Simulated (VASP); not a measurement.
Write the native input for VASP 6.6.1 that does the following.

```yaml
Task: electric field gradients
Functional: PBE
Potentials_or_basis: VASP PAW PBE potentials, release 64 (Cl)
Cutoff: 520 eV
k_mesh: 18 × 18 × 18
Occupations: fermi-dirac, width 0.05 eV
Spin: no spin polarisation
Dipole_correction: no
Further_INCAR_settings: ALGO = Normal; EDIFF = 1e-08; NBANDS = 10
```

The structure of Cl lies in POSCAR:

```
Cl
1.0
    2.8840990321      0.0000000000      0.0000000000
    0.0000000000      2.8840990321      0.0000000000
    0.0000000000      0.0000000000      2.8840990321
Cl
1
Direct
    0.0000000000      0.0000000000      0.0000000000
```

One way to write it, as run:

INCAR

```
  ALGO = Normal
  EDIFF = 1E-8
  ENCUT = 520
  GGA = PE
  ISIF = 2
  ISMEAR = -1
  LASPH = T
  LCHARG = F
  LEFG = T
  LREAL = F
  LWAVE = F
  NBANDS = 10
  NELM = 80
  PREC = Accurate
  SIGMA = 0.05
```

KPOINTS

```
k-points
0
Gamma
  18 18 18
```

Potentials or basis: VASP PAW PBE potentials, release 64 (Cl).

Run with:

```sh
$ cat potpaw_PBE.64/Cl/POTCAR > POTCAR
$ mpirun -np 1 vasp_std > vasp.out
```

Results of the run:

```yaml
Pressure: -0.9 GPa
Band_gap_on_the_k_mesh: zero (an odd number of electrons rules out a gap without spin polarisation)
Largest_electric_field_gradient_by_atom: under 0.05 V/Å² on every atom
```

Caveat: an odd number of electrons without spin polarisation forces a metal; a magnetic or distorted state may lie lower.

Run time: 19 s on 1 thread of Oxide Virtual Turin-like Processor, on a shared host, peak memory 0.13 GiB.
